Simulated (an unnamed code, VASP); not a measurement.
One calculation of Al, two programs

```
CELL_PARAMETERS angstrom
-1.59122 1.51166 1.51166
1.59122 -1.67078 1.67078
1.59122 1.67078 -1.67078
ATOMIC_POSITIONS crystal
Al 0.00000 0.00000 0.00000
```

Change from the starting cell: strain -0.1000 x Voigt [0, 0, 0, 1, 0, 0], atoms carried along.

Alike in both runs: task single point; functional r2SCAN; k mesh 20 × 20 × 20; occupations gaussian, width 0.15 eV; no spin polarisation.

```csv
,VASP,unnamed code
version,VASP 6.6.1,unnamed code
potentials or method,"VASP PAW PBE potentials, release 64 (Al)","scalar-relativistic, plane waves, PAW"
plane-wave cutoff (eV),520,500
valence electrons in the cell,3,3
```

The unnamed code gave:

| Property | Result |
| --- | --- |
| gap on the k mesh at the Fermi level (eV) | none |
| pressure (GPa) | 1.7 |
| traceless stress, the component that is largest in VASP (GPa) | 5.84 |

**Question.** Estimate VASP's values.

**Answer.** gap on the k mesh at the Fermi level (eV): none; pressure (GPa): 1.4; traceless stress, the component that is largest in VASP (GPa): 5.83.

VASP's potentials were made for PBE, not for r2SCAN. A gap of «none» marks a metal or a gap that the smearing closes. The functional is the same, so the differences come from potentials, cutoffs and numerics.

Cost of the runs:

- unnamed code: 70 s of wall time on 1 thread of an AMD EPYC (Zen 3), started by `dft run input.yaml --threads 1 --pin off --max-ram 2560MiB --backend cpu --events-out ev --progress --plain --runs-dir out`.

Each run was timed once on a host shared with other jobs, which can slow it. A run may also have computed things that aren't shown. The unnamed code was a development build. These times show the scale of the cost.
